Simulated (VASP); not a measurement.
CsB:

```
Cs B
1.0
     3.84540    0.00000    0.00000
    -1.92270    3.33021    0.00000
     0.00000    0.00000    6.04063
Cs B
1 1
Cartesian
  1.9227 1.1101 3.0203
  0.0000 2.2201 0.0000
```

The cell was generated, and may not be a known phase.

| Quantity | Value |
| --- | --- |
| Program | VASP 6.6.1 |
| Task | relaxation of cell and atoms |
| Functional | PBE |
| Potentials or basis | VASP PAW PBE potentials, release 64 (Cs_sv, B) |
| Cutoff | 500 eV |
| k mesh | 18 × 18 × 10 |
| Occupations | gaussian, width 0.1 eV |
| Spin | no spin polarisation |

At the start: pressure -1.6 GPa; volume 38.68 Å³/atom.

Task: How do energy, volume and symmetry change on relaxing?

Result: Over 17 steps the energy falls by 188.6 meV/atom and the volume is 38.10 Å³/atom (-1.5 %); space group P-6m2 (No. 187, to 0.1 Å) before and after.

The path:
```
step  energy change (eV)  largest force (eV/Å)  pressure (GPa)  volume (Å³)
   1              0.0000                0.0000           -1.59        77.36
   2             -0.1838                0.0000           -1.15        72.99
   3             -0.2951                0.0000           -0.43        68.76
   4             -0.2578                0.0000            2.81        59.87
   5             -0.3258                0.0000            0.70        64.85
   6             -0.3261                0.0000            0.60        65.14
   7             -0.3325                0.0000            0.40        66.57
   8             -0.3426                0.0000           -0.08        70.95
   9             -0.3439                0.0000           -0.24        72.89
  10             -0.3514                0.0000           -0.11        73.33
  11             -0.3716                0.0000            0.12        74.30
  12             -0.3519                0.0000            0.46        74.61
  13             -0.3761                0.0000            0.21        74.66
  14             -0.3762                0.0000           -0.09        77.51
  15             -0.3770                0.0000            0.04        76.12
  16             -0.3770                0.0000            0.05        76.09
  17             -0.3771                0.0000            0.02        76.19
```

Final structure:
```
CELL_PARAMETERS angstrom
4.52443 0.00000 0.00000
-2.26222 3.91827 0.00000
0.00000 0.00000 4.29798
ATOMIC_POSITIONS crystal
Cs 0.66667 0.33333 0.50000
B 0.33333 0.66667 0.00000
```

Caveat: a cell axis changed by over 15 % at a fixed basis, so the end point is rough.

Timing: the PBE cell relaxation behind this (2 atoms in its input) took 33 min on one MPI rank of Intel Xeon 8259CL. Command: `mpirun -np 1 vasp_std > vasp.out`. The host was shared with other jobs, which can slow a run.
